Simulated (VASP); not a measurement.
# TeAs2 (I4_1/amd) in VASP: single point with PBE

Aim: the single point of TeAs2 with PBE.

Everything below comes from runs of VASP 6.6.1. Logs are shortened: lines on timing, memory, paths and dates and some standing lists are left out, and cuts for length are marked.

**1. The cell of the first run**

The structure is tetragonal, space group I4_1/amd (No. 141). The conventional cell has a = 7.124 Å, b = 7.124 Å, c = 5.821 Å, α = 90.00°, β = 90.00°, γ = 90.00°. Te (site symmetry -4m2) has 16 As at 2.82 to 4.05 Å and 4 Te at 3.85 Å within 4.1 Å. As (site symmetry 2/m) has 2 Te at 2.82 Å and 6 As at 2.91 to 3.56 Å within 3.7 Å.

**2. Single point, PBE**

INCAR

```
PREC = Accurate ; ENCUT = 500
EDIFF = 1E-6 ; ISMEAR = 0
SIGMA = 0.15 ; LREAL = False
LASPH = True ; NELM = 120
ALGO = Normal ; ISIF = 2
LWAVE = False ; LCHARG = True
GGA = PE ; LELF = True
LVHAR = True ; NBANDS = 25
GGA_COMPAT = False
```

KPOINTS

```
regular mesh
0
Gamma
  8 8 8
```

POSCAR

```
TeAs2
1.0
   -3.5622007350      3.5622007350      2.9104224472
    3.5622007350     -3.5622007350      2.9104224472
    3.5622007350      3.5622007350     -2.9104224472
Te As
2 4
Direct
    0.7500000000      0.2500000000      0.5000000000
    0.0000000000      0.0000000000      0.0000000000
    0.3750000000      0.6250000000      0.2500000000
    0.3750000000      0.1250000000      0.7500000000
    0.3750000000      0.6250000000      0.7500000000
    0.8750000000      0.6250000000      0.2500000000
```

Potentials or basis: VASP PAW PBE potentials, release 64 (Te, As).

The run is started by

```console
$ cat potpaw_PBE.64/Te/POTCAR potpaw_PBE.64/As/POTCAR > POTCAR
$ mpirun -np 1 vasp_std > vasp.out
```

OUTCAR:

```text
PREC = Accurate
   ENCUT = 500
   EDIFF = 1E-6
   ISMEAR = 0
   LREAL = False
   LASPH = True
   NELM = 120
   ISIF = 2
   GGA = PE

 ion  position               nearest neighbor table
   1  0.750  0.250  0.500-   5 2.82   4 2.82   6 2.82   3 2.82
   2  0.000  0.000  0.000-   3 2.82   4 2.82   6 2.82   5 2.82
   3  0.375  0.625  0.250-   1 2.82   2 2.82   6 2.91   5 2.91   5 2.91   6 2.91
   4  0.375  0.125  0.750-   1 2.82   2 2.82   5 2.91   6 2.91   5 2.91   6 2.91
   5  0.375  0.625  0.750-   2 2.82   1 2.82   4 2.91   3 2.91   4 2.91   3 2.91
   6  0.875  0.625  0.250-   1 2.82   2 2.82   3 2.91   4 2.91   3 2.91   4 2.91

  LATTYP: Found a body centered tetragonal cell.
 ALAT       =     7.1244014700
 C/A-ratio  =     0.8170293208

  Lattice vectors:

 A1 = (  -3.5622007350,   3.5622007350,   2.9104224472)
 A2 = (   3.5622007350,  -3.5622007350,   2.9104224472)
 A3 = (   3.5622007350,   3.5622007350,  -2.9104224472)

Analysis of symmetry for initial positions (statically):
=====================================================================
 Subroutine PRICEL returns:
 Original cell was already a primitive cell.

 Routine SETGRP: Setting up the symmetry group for a
 body centered tetragonal supercell.

 Subroutine GETGRP returns: Found 16 space group operations
 (whereof  8 operations were pure point group operations)
 out of a pool of 16 trial point group operations.

The static configuration has the point symmetry D_2d.
 The point group associated with its full space group is D_4h.

Analysis of symmetry for dynamics (positions and initial velocities):
=====================================================================
 Subroutine PRICEL returns:
 Original cell was already a primitive cell.

 Routine SETGRP: Setting up the symmetry group for a
 body centered tetragonal supercell.

 Subroutine GETGRP returns: Found 16 space group operations
 (whereof  8 operations were pure point group operations)
 out of a pool of 16 trial point group operations.

The dynamic configuration has the point symmetry D_2d.
 The point group associated with its full space group is D_4h.

 Subroutine INISYM returns: Found 16 space group operations
 (whereof  8 operations are pure point group operations),
 and found     1 'primitive' translations

----------------------------------------------------------------------------------------

                                     Primitive cell

  volume of cell :     147.7246

  direct lattice vectors                    reciprocal lattice vectors
    -3.562200735  3.562200735  2.910422447     0.000000000  0.140362668  0.171796366
     3.562200735 -3.562200735  2.910422447     0.140362668  0.000000000  0.171796366
     3.562200735  3.562200735 -2.910422447     0.140362668  0.140362668  0.000000000

  length of vectors
     5.817998537  5.817998537  5.817998537     0.221846050  0.221846050  0.198502789

  position of ions in fractional coordinates (direct lattice)
     0.750000000  0.250000000  0.500000000
     0.000000000  0.000000000  0.000000000
     0.375000000  0.625000000  0.250000000
     0.375000000  0.125000000  0.750000000
     0.375000000  0.625000000  0.750000000
     0.875000000  0.625000000  0.250000000

  ion indices of the primitive-cell ions
   primitive index   ion index
                 1           1
                 2           2
                 3           3
                 4           4
                 5           5
                 6           6

----------------------------------------------------------------------------------------

 KPOINTS: regular mesh

Automatic generation of k-mesh.
 Grid dimensions read from file:
 generate k-points for:    8    8    8

 Generating k-lattice:

  Cartesian coordinates                     Fractional coordinates (reciprocal lattice)
     0.000000000  0.017545334  0.021474546     0.125000000 -0.000000000  0.000000000
     0.017545334  0.000000000  0.021474546    -0.000000000  0.125000000  0.000000000
     0.017545334  0.017545334  0.000000000     0.000000000  0.000000000  0.125000000

  Length of vectors
     0.027730756  0.027730756  0.024812849

  Shift w.r.t. Gamma in fractional coordinates (k-lattice)
     0.000000000  0.000000000  0.000000000

 Subroutine IBZKPT returns following result:
 ===========================================

 Found     59 irreducible k-points:

 Following reciprocal coordinates:
            Coordinates               Weight
  0.000000  0.000000  0.000000      1.000000
  0.125000  0.000000  0.000000      8.000000
  0.250000  0.000000  0.000000      8.000000
  0.375000  0.000000 -0.000000      8.000000
  0.500000  0.000000  0.000000      4.000000
  0.125000  0.125000  0.000000      8.000000
[... 16 lines left out ...]
  0.250000  0.125000  0.125000     16.000000
  0.375000  0.125000  0.125000      8.000000
 [... further k-points ...]
   k-points           NKPTS =     59   k-points in BZ     NKDIM =     59   number of bands    NBANDS=     25
   number of dos      NEDOS =    301   number of ions     NIONS =      6
   total plane-waves  NPLWV =  74088
   dimension x,y,z NGX =    42 NGY =   42 NGZ =   42
   dimension x,y,z NGXF=    84 NGYF=   84 NGZF=   84
   ions per type =               2   4
   NGX,Y,Z   is equivalent  to a cutoff of  12.00, 12.00, 12.00 a.u.
   NGXF,Y,Z  is equivalent  to a cutoff of  24.00, 24.00, 24.00 a.u.
 SYSTEM =  unknown system
   PREC   = accura    normal or accurate (medium, high low for compatibility)
   ISTART =      0    job   : 0-new  1-cont  2-samecut
   ICHARG =      2    charge: 1-file 2-atom 10-const
   ISPIN  =      1    spin polarized calculation?
   LNONCOLLINEAR =      F non collinear calculations
   LSORBIT =      F    spin-orbit coupling
   LASPH  =      T    aspherical Exc in radial PAW
   ENCUT  =  500.0 eV  36.75 Ry    6.06 a.u.  10.61 10.61 10.61*2*pi/ulx,y,z
   NELM   =    120;   NELMIN=  2; NELMDL= -5     # of ELM steps
   EDIFF  = 0.1E-05   stopping-criterion for ELM
   LREAL  =      F    real-space projection
   EDIFFG = 0.1E-04   stopping-criterion for IOM
   NSW    =      0    number of steps for IOM
   IBRION =     -1    ionic relax: 0-MD 1-quasi-New 2-CG
   NFREE  =      0    steps in history (QN), initial steepest desc. (CG)
   ISIF   =      2    stress and relaxation
   ISYM   =      2    0-nonsym 1-usesym 2-fastsym
   POTIM  = 0.5000    time-step for ionic-motion
   TEBEG  =    0.0;   TEEND  =   0.0 temperature during run
   PSTRESS=    0.0 pullay stress
   NELECT =      32.0000    total number of electrons
   NUPDOWN=      -1.0000    fix difference up-down
   EMIN   =  10.00;   EMAX   =-10.00  energy-range for DOS
   EFERMI =   0.00;   METHOD = LEGACY
   ISMEAR =     0;   SIGMA  =   0.15  broadening in eV -4-tet -1-fermi 0-gaus
   EFERMI_NEDOS =   21; number of points for ismear=-14 and -15
   IALGO  =     38    algorithm
   IMIX   =      4    mixing-type and parameters
     AMIX     =   0.40;   BMIX     =  1.00
     AMIX_MAG =   1.60;   BMIX_MAG =  1.00
  volume/ion in A,a.u.               =      24.62       166.15
  Fermi-wavevector in a.u.,A,eV,Ry     =   0.983197  1.857973 13.152431  0.966676
  Thomas-Fermi vector in A             =   2.114337
   LORBIT       =      0    0 simple, 1 ext, 2 COOP (PROOUT), +10 PAW based schemes
   GGA     = PE    functional components
   LHFCALC =     F    Hartree Fock is set to
   AEXX    =    0.0000 exact exchange contribution
   IVDW    =     0    specifies the selected vdW correction
   LEPSILON=     F    determine dielectric tensor
   LRPA    =     F    only Hartree local field effects (RPA)
 non-spin polarized calculation
 Gauss-broadening in eV      SIGMA  =   0.15
  energy-cutoff  :      500.00
  volume of cell :      147.72
 maximum number of plane-waves:      3786
   NGX = 21   NGY = 21   NGZ = 21

 number of electron      31.9999999 magnetization

 Free energy of the ion-electron system (eV)
  ---------------------------------------------------
  ext. energy  EPLUGINS =         0.00000000
  ---------------------------------------------------
  free energy    TOTEN  =       -23.76979448 eV

  energy without entropy =      -23.73343201  energy(sigma->0) =      -23.75161324

 E-fermi :   5.7319     XC(G=0):  -9.8762

 val. band max:        5.7301872767   @ k =  -0.2500   0.2500   0.1250
 cond. band min:       5.7334812091   @ k =  -0.3750   0.5000   0.1250
 fundamental gap:      0.0032939324
 Fermi energy:         5.7319086529

 k-point     1 :       0.0000    0.0000    0.0000
  band No.  band energies     occupation
      1      -8.3147      2.00000
      2      -5.1690      2.00000
      3      -4.4818      2.00000
      4      -4.4818      2.00000
      5      -3.5981      2.00000
      6      -3.1533      2.00000
[... 17 lines left out ...]
     24      10.7570      0.00000
     25      11.1549      0.00000

 k-point     2 :       0.1250    0.0000    0.0000
  band No.  band energies     occupation
      1      -8.2131      2.00000
      2      -5.3445      2.00000
      3      -4.5115      2.00000
      4      -4.5063      2.00000
      5      -3.8268      2.00000
      6      -3.1192      2.00000
[... 17 lines left out ...]
     24      10.3611      0.00000
     25      11.5051      0.00000

 k-point     3 :       0.2500    0.0000    0.0000
  band No.  band energies     occupation
      1      -7.9113      2.00000
      2      -5.6155      2.00000
      3      -5.0475      2.00000
      4      -4.5802      2.00000
      5      -4.1423      2.00000
      6      -2.7781      2.00000
[... 17 lines left out ...]
     24      10.4176      0.00000
     25      10.8613      0.00000

 k-point     4 :       0.3750    0.0000   -0.0000
  band No.  band energies     occupation
      1      -7.4200      2.00000
      2      -5.9840      2.00000
      3      -5.6892      2.00000
      4      -4.6450      2.00000
      5      -4.3767      2.00000
      6      -2.2838      2.00000
[... 17 lines left out ...]
     24      10.2359      0.00000
     25      11.3516      0.00000

 k-point     5 :       0.5000    0.0000    0.0000
  band No.  band energies     occupation
      1      -6.8520      2.00000
      2      -6.6423      2.00000
      3      -5.7929      2.00000
      4      -4.6709      2.00000
      5      -4.4666      2.00000
      6      -2.0458      2.00000
[... 17 lines left out ...]
     24      10.2696      0.00000
     25      10.8654      0.00000

 k-point     6 :       0.1250    0.1250    0.0000
  band No.  band energies     occupation
      1      -7.9846      2.00000
      2      -5.5523      2.00000
      3      -4.7440      2.00000
      4      -4.7389      2.00000
      5      -4.1002      2.00000
      6      -2.8871      2.00000
[... 17 lines left out ...]
     24      10.1985      0.00000
     25      10.6186      0.00000
[... 393 lines left out ...]
 k-point    21 :       0.5000    0.5000    0.0000
  band No.  band energies     occupation
      1      -7.1688      2.00000
      2      -7.1688      2.00000
      3      -4.0555      2.00000
      4      -4.0555      2.00000
      5      -3.9605      2.00000
      6      -3.9605      2.00000
[... 17 lines left out ...]
     24      10.3546      0.00000
     25      11.8151      0.00000

 k-point    22 :       0.1250    0.1250    0.1250
  band No.  band energies     occupation
      1      -7.7649      2.00000
      2      -5.8600      2.00000
      3      -5.0520      2.00000
      4      -4.9716      2.00000
      5      -3.7499      2.00000
      6      -2.7631      2.00000
[... 17 lines left out ...]
     24      10.4551      0.00000
     25      11.3288      0.00000

 k-point    23 :       0.2500    0.1250    0.1250
  band No.  band energies     occupation
      1      -7.2773      2.00000
      2      -5.9901      2.00000
      3      -5.7722      2.00000
      4      -5.3668      2.00000
      5      -3.6099      2.00000
      6      -2.3868      2.00000
[... 17 lines left out ...]
     24       9.9357      0.00000
     25      11.3990      0.00000

 k-point    24 :       0.3750    0.1250    0.1250
  band No.  band energies     occupation
      1      -6.6966      2.00000
      2      -6.5394      2.00000
      3      -5.9447      2.00000
      4      -5.5092      2.00000
      5      -3.5654      2.00000
      6      -2.2140      2.00000
[... 17 lines left out ...]
     24      10.2830      0.00000
     25      11.2981      0.00000

 [... further k-points ...]
[... 5 lines left out ...]
  --------------------------------------------------------------------------------------
  -------------------------------------------------------------------------------------
  Total        0.0331321      0.0331321      0.0099780      0.0000000      0.0000000      0.0000000
  in kB        0.3593411      0.3593411      0.1082180      0.0000000      0.0000000      0.0000000
  external PRESSURE =       0.2756334 kB  Pullay stress =       0.0000000 kB

 VOLUME and BASIS-vectors are now :
 -----------------------------------------------------------------------------
  energy-cutoff  :      500.00
  volume of cell :      147.72
      direct lattice vectors                 reciprocal lattice vectors
    -3.562200735  3.562200735  2.910422447     0.000000000  0.140362668  0.171796366
     3.562200735 -3.562200735  2.910422447     0.140362668  0.000000000  0.171796366
     3.562200735  3.562200735 -2.910422447     0.140362668  0.140362668  0.000000000

 POSITION                                       TOTAL-FORCE (eV/Angst)
 -----------------------------------------------------------------------------------
     -0.00000      3.56220      1.45521         0.000000     -0.000000      0.000000
      0.00000      0.00000      0.00000         0.000000      0.000000     -0.000000
      1.78110      0.00000      2.18282        -0.000000      0.000000      0.000000
      1.78110      3.56220     -0.72761        -0.000000      0.000000      0.000000
      3.56220      1.78110      0.72761        -0.000000      0.000000      0.000000
      0.00000      1.78110      3.63803        -0.000000      0.000000      0.000000
 -----------------------------------------------------------------------------------
    total drift:                               -0.000000      0.000000      0.000000

  FREE ENERGIE OF THE ION-ELECTRON SYSTEM (eV)
  ---------------------------------------------------
  free  energy   TOTEN  =       -23.7697944833 eV

  energy  without entropy=      -23.7334320063  energy(sigma->0) =      -23.75161324
```

Wall time 2.4 min (1 thread of Intel Xeon 8481C, shared host); peak memory 0.36 GiB.

What came out:

```yaml
Free_energy: -23.7698 eV
Pressure: 0.0 GPa
Band_gap_on_the_k_mesh: zero (bands 16 and 17 overlap by 0.55 eV)
```

Caveat: spin-orbit coupling is left out, which moves the levels of the heavy elements.
